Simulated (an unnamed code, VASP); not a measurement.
Cd: VASP beside the unnamed code

File INCAR:

```
PREC = Accurate ; ENCUT = 520
EDIFF = 1E-8 ; ISMEAR = -1
SIGMA = 0.05 ; LREAL = False
LASPH = True ; NELM = 100
ALGO = Normal ; ISIF = 2
LWAVE = False ; LCHARG = False
GGA = PS ; LEFG = True
NBANDS = 19
```

File KPOINTS:

```
Automatic mesh
0
Gamma
  14 14 7
```

File POSCAR:

```
Cd
1.0
    2.9788725081      0.0148943625      0.0148943625
   -1.4765373577      2.5723320853      0.0054517151
    0.0280882500      0.0280882500      5.6176500000
Cd
2
Direct
    0.3333333333      0.6666666667      0.2500000000
    0.6666666667      0.3333333333      0.7500000000
```

Input for the unnamed code:

```yaml
crystal:
  lattice:
    - [2.9788725081, 0.0148943625, 0.0148943625]
    - [-1.4765373577, 2.5723320853, 0.0054517151]
    - [0.02808825, 0.02808825, 5.61765]
  atoms:
    - { symbol: Cd, position: [0.3333333333, 0.6666666667, 0.25] }
    - { symbol: Cd, position: [0.6666666667, 0.3333333333, 0.75] }
kpoints:
  mp_grid: { grid: [14, 14, 7] }
scf:
  occupations: { method: fermi_dirac, width: 0.05 }
hamiltonian:
  xc: pbesol
  pseudopotentials: { kind: all_electron, datasets: crystal }
output:
  forces: true
  stress: true
  eigenvalues: true
  efg: { contact_densities: true }
```

Change from the starting cell: equal xy, yz and zx shear strains of +1 %, crystal datasets.

Alike in both runs: task electric field gradients; functional PBEsol; k mesh 14 × 14 × 7; occupations fermi-dirac, width 0.05 eV; no spin polarisation.

```csv
,VASP,unnamed code
version,VASP 6.6.1,unnamed code
potentials or method,"VASP PAW PBE potentials, release 64 (Cd), cutoff 520 eV","all-electron PAW with datasets made for the crystal, scalar-relativistic"
```

|  | VASP | unnamed code | unnamed code less VASP |
| --- | --- | --- | --- |
| pressure (GPa) | -1.1 | -1.4 | -0.34 |
| traceless stress, the component that is largest in VASP (GPa) | -0.26 | -0.10 | +0.153 |
| size of Vzz on the site where it differs most (V/Å²) | 81.5 | 76.6 | -4.91 |

VASP's potentials were made for PBE, not for PBEsol. The unnamed code ran all-electron here, and VASP with PAW potentials.

Run times:

|  | VASP | unnamed code |
| --- | --- | --- |
| wall time | not given | 70 s |
| run on | 1 core | 1 thread |
| processor | Intel Xeon Platinum 8259CL (Skylake/Cascade Lake) | Arm Neoverse V2 |
| launch command | `mpirun -np 1 vasp_std > vasp.out` | `dft run input.yaml --threads 1 --pin off --max-ram 3072MiB --backend cpu --events-out ev --progress --plain --runs-dir out` |

Each time is that of a single run on a shared host, so it is rough. A run may also have computed things that aren't shown. The unnamed code was a development build.
